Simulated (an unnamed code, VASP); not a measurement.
**One calculation of TiAl3, two programs**

```xyz
4
Lattice="2.7666 0.0000 0.0000 0.0000 4.6383 0.0000 0.0000 0.0000 4.8629" Properties=species:S:1:pos:R:3 pbc="T T T"
Ti    0.0000    2.3191    0.7946
Al    1.3833    2.3191    3.2297
Al    1.3833    0.0000    1.6237
Al    0.0000    0.0000    4.0779
```

Alike in both runs: functional PBE; dispersion D3(BJ); k mesh 14 × 10 × 10; occupations gaussian, width 0.1 eV; no spin polarisation.

The unnamed code relaxed the structure, and its values are those at the end. VASP's run is a single point on that final structure, the one shown.

|  | VASP | unnamed code |
| --- | --- | --- |
| version | VASP 6.6.1 | unnamed code |
| potentials or method | VASP PAW PBE potentials, release 64 (Ti_sv, Al) | scalar-relativistic, plane waves, PAW |
| plane-wave cutoff (eV) | 520 | 420 |
| valence electrons in the cell | 21 | 21 |

|  | VASP | unnamed code | unnamed code less VASP |
| --- | --- | --- | --- |
| gap on the k mesh at the Fermi level (eV) | none | none | - |
| pressure (GPa) | 0.0 | 0.0 | +0.02 |

A gap of «none» marks a metal or a gap that the smearing closes.

How long it took:

|  | unnamed code | VASP |
| --- | --- | --- |
| wall time | 117 s | not given |
| run on | 2 threads | 1 core |
| processor | AMD EPYC 7R43 (Zen 3) | Intel Xeon 6975P-C (Granite Rapids) |
| launch command | `dft run input.yaml --threads 2 --pin off --max-ram 5120MiB --backend cpu --events-out ev --progress --plain --runs-dir out` | `mpirun -np 1 vasp_std > vasp.out` |

Each run was timed once on a shared host, so it is rough. The unnamed code's time covers its whole relaxation, of 7 steps. The unnamed code was a development build.
